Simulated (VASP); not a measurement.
Si12N16F (a cell with a defect), 29 atoms in the cell. The cell holds a defect, 29 atoms: a = 7.663 Å, b = 7.663 Å, c = 5.852 Å, α = 90.00°, β = 90.00°, γ = 120.00°. 

```yaml
Program: VASP 6.6.1
Task: single point
Functional: PBE
Potentials_or_basis: VASP PAW PBE potentials, release 64 (Si, N, F)
Cutoff: 520 eV
k_mesh: 1 × 1 × 1
Occupations: fermi-dirac, width 0.01 eV
Spin: no spin polarisation
Dipole_correction: no
Charge: -1
Further_INCAR_settings: ALGO = Normal; EDIFF = 1e-06; NBANDS = 88; NELECT = 136.0
```

Potentials or basis: VASP PAW PBE potentials, release 64 (Si, N, F).

The run is started by

```bash
$ cat potpaw_PBE.64/Si/POTCAR potpaw_PBE.64/N/POTCAR potpaw_PBE.64/F/POTCAR > POTCAR
$ mpirun -np 1 vasp_gam > vasp.out
```

Hardware: 1 thread of Intel Xeon 8481C (shared host).

Question: How long does it take, and how much memory?

Answer: It took 52 s on 1 thread of Intel Xeon 8481C (shared host), peak memory 0.4 GiB. Counts: scf iterations 17, k points 1.
